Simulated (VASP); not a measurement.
Here is a VASP 6.6.1 calculation.

The input INCAR:

```
  PREC = Accurate
  ENCUT = 600
  EDIFF = 1E-6
  ISMEAR = -1
  SIGMA = 0.1
  LREAL = F
  LASPH = T
  NELM = 120
  ALGO = Normal
  ISIF = 2
  LWAVE = F
  LCHARG = F
  GGA = RE
  NBANDS = 10
  GGA_COMPAT = F
```

KPOINTS

```
Automatic mesh
0
Gamma
  18 18 18
```

The input POSCAR:

```
Co
1.0
   -1.4446876410      1.4446876410      1.4446876410
    1.4446876410     -1.4446876410      1.4446876410
    1.4446876410      1.4446876410     -1.4446876410
Co
1
Direct
    0.0000000000      0.0000000000      0.0000000000
```

Potentials or basis: VASP PAW PBE potentials, release 64 (Co).

Launch:

```bash
$ cat potpaw_PBE.64/Co/POTCAR > POTCAR
$ mpirun -np 1 vasp_std > vasp.out
```

(1) Predict the band gap on the k mesh.

(2) Predict the pressure.

Results:

(1) zero (an odd number of electrons rules out a gap without spin polarisation).

(2) -19.2 GPa.

Caveat: the cell stands under tension; the PAW data sets were made with another functional, which shifts forces and pressure a little; the run has no spin polarisation.

Timing: the revPBE single point behind this needed 17 s (wall time) on one MPI rank of Intel Xeon 8259CL. The host was shared with other jobs.
